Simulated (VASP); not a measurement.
Input of a VASP 6.6.1 run:

The input INCAR:

```
PREC = Accurate ; ENCUT = 520
EDIFF = 1E-6 ; ISMEAR = -1
SIGMA = 0.02 ; LREAL = F
LASPH = T ; NELM = 120
ALGO = Normal ; ISIF = 2
LWAVE = F ; LCHARG = F
GGA = PS ; NELECT = 124.0
NBANDS = 78 ; GGA_COMPAT = F
```

Contents of KPOINTS:

```
regular mesh
0
Gamma
  2 2 2
```

Contents of POSCAR:

```
Si6BO16
1.0
   -4.1773000000     -4.1773000000      0.0000000000
    4.1773000000     -4.1773000000      0.0000000000
    0.0000000000      0.0000000000      5.3304000000
Si O B
6 16 1
Direct
    0.5000000000      0.5000000000      0.0006352386
    0.0000000000      0.5000000000      0.2500000000
    0.5000000000      0.5000000000      0.4993647614
    0.0000000000      0.5000000000      0.7500000000
    0.0000000000      0.0000000000     -0.0040730960
    0.0000000000      0.0000000000      0.5040730960
    0.1915814071      0.5000000000      0.0004953320
    0.0000000000      0.1911388665      0.2500000000
    0.8084185929      0.5000000000      0.0004953320
    0.0000000000      0.8088611335      0.2500000000
    0.1915814071      0.5000000000      0.4995046680
    0.0000000000      0.2006427474      0.7500000000
    0.8084185929      0.5000000000      0.4995046680
    0.0000000000      0.7993572526      0.7500000000
    0.6956388282      0.0000000000     -0.0440233370
    0.5000000000      0.6871459278      0.2500000000
    0.3043611718      0.0000000000     -0.0440233370
    0.5000000000      0.3128540722      0.2500000000
    0.6956388282      0.0000000000      0.5440233370
    0.5000000000      0.6897284758      0.7500000000
    0.3043611718      0.0000000000      0.5440233370
    0.5000000000      0.3102715242      0.7500000000
    0.5000000000      0.0000000000      0.7500000000
```

Potentials or basis: VASP PAW PBE potentials, release 64 (Si, O, B).

Launch:

```sh
$ cat potpaw_PBE.64/Si/POTCAR potpaw_PBE.64/O/POTCAR potpaw_PBE.64/B/POTCAR > POTCAR
$ mpirun -np 1 vasp_std > vasp.out
```

Estimate the largest force.

0.076 eV/Å.

Forces on the atoms (eV/Å):
```
Si   0.000  0.000 -0.020
Si   0.000  0.000  0.000
Si   0.000  0.000  0.020
Si   0.000  0.000  0.000
Si   0.000  0.000 -0.008
Si   0.000  0.000  0.008
O   -0.044 -0.044  0.027
O    0.010 -0.010  0.000
O    0.044  0.044  0.027
O   -0.010  0.010  0.000
O   -0.044 -0.044 -0.027
O    0.033 -0.033  0.000
O    0.044  0.044 -0.027
O   -0.033  0.033  0.000
O    0.026  0.026  0.025
O    0.054 -0.054  0.000
O   -0.026 -0.026  0.025
O   -0.054  0.054  0.000
O    0.026  0.026 -0.025
O    0.030 -0.030  0.000
O   -0.026 -0.026 -0.025
O   -0.030  0.030  0.000
B    0.000  0.000  0.000
```

Caveat: the k points lie up to 0.59 Å⁻¹ apart; the cell carries a net charge on a neutralising background, which shifts energy and pressure; the PAW data sets were made with another functional, which shifts forces and pressure a little.

Timing: the PBEsol single point behind this (23 atoms in its input) took 2.5 min (wall time) on one MPI rank of Intel Xeon Platinum 8259CL (Skylake/Cascade Lake). The host was shared, so the time is rough.
